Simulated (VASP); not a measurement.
The system is HgS.

```
Hg S
1.0
     4.14500    0.00000    0.00000
    -2.07250    3.58968    0.00000
     0.00000    0.00000    9.49600
Hg S
3 3
Direct
  0.71980 0.00000 0.66667
  0.00000 0.71980 0.33333
  0.28020 0.28020 0.00000
  0.48890 0.00000 0.16667
  0.00000 0.48890 0.83333
  0.51110 0.51110 0.50000
```

| Quantity | Value |
| --- | --- |
| Program | VASP 6.6.1 |
| Task | relaxation of cell and atoms |
| Functional | PBEsol |
| Potentials or basis | VASP PAW PBE potentials, release 64 (Hg, S) |
| Cutoff | 500 eV |
| k mesh | 12 × 12 × 4 |
| Occupations | gaussian, width 0.02 eV |
| Spin | no spin polarisation |

At the start: pressure 1.0 GPa; volume 23.55 Å³/atom.

Question: Where does the relaxation end?

Answer: Over 14 steps the energy falls by 2.9 meV/atom and the volume is 23.26 Å³/atom (-1.2 %); space group P3_221 (No. 154, to 0.05 Å).

The path:
| step | energy change (eV) | largest force (eV/Å) | pressure (GPa) | volume (Å³) |
| --- | --- | --- | --- | --- |
| 1 | 0.0000 | 0.2608 | 0.99 | 141.29 |
| 2 | -0.0061 | 0.0178 | -0.78 | 144.29 |
| 3 | -0.0089 | 0.0798 | -0.16 | 143.20 |
| 4 | -0.0104 | 0.0658 | -0.13 | 142.92 |
| 5 | -0.0129 | 0.0331 | -0.05 | 142.09 |
| 6 | -0.0131 | 0.0445 | -0.01 | 141.73 |
| 7 | -0.0136 | 0.0420 | -0.02 | 141.60 |
| 8 | -0.0150 | 0.0345 | -0.04 | 141.20 |
| 9 | -0.0167 | 0.0204 | -0.08 | 140.40 |
| 10 | -0.0165 | 0.0373 | -0.11 | 138.82 |
| 11 | -0.0172 | 0.0248 | -0.09 | 139.69 |
| 12 | -0.0151 | 0.0720 | 0.61 | 138.30 |
| 13 | -0.0173 | 0.0075 | 0.03 | 139.43 |
| 14 | -0.0175 | 0.0022 | 0.01 | 139.57 |

Final structure:
```
CELL_PARAMETERS angstrom
4.13625 0.00000 0.00000
-2.06813 3.58210 0.00000
0.00000 0.00000 9.42013
ATOMIC_POSITIONS crystal
Hg 0.70536 0.00000 0.66667
Hg 0.00000 0.70536 0.33333
Hg 0.29464 0.29464 0.00000
S 0.50352 0.00000 0.16667
S 0.00000 0.50352 0.83333
S 0.49648 0.49648 0.50000
```

Caveat: the PAW data sets were made with another functional, which shifts forces and pressure a little.

Timing: the PBEsol cell relaxation behind this (6 atoms in its input) needed 36 min of wall time on one MPI rank of Intel Xeon Platinum 8259CL (Skylake/Cascade Lake). Launch command: `mpirun -np 1 vasp_std > vasp.out`. The host was shared with other jobs.
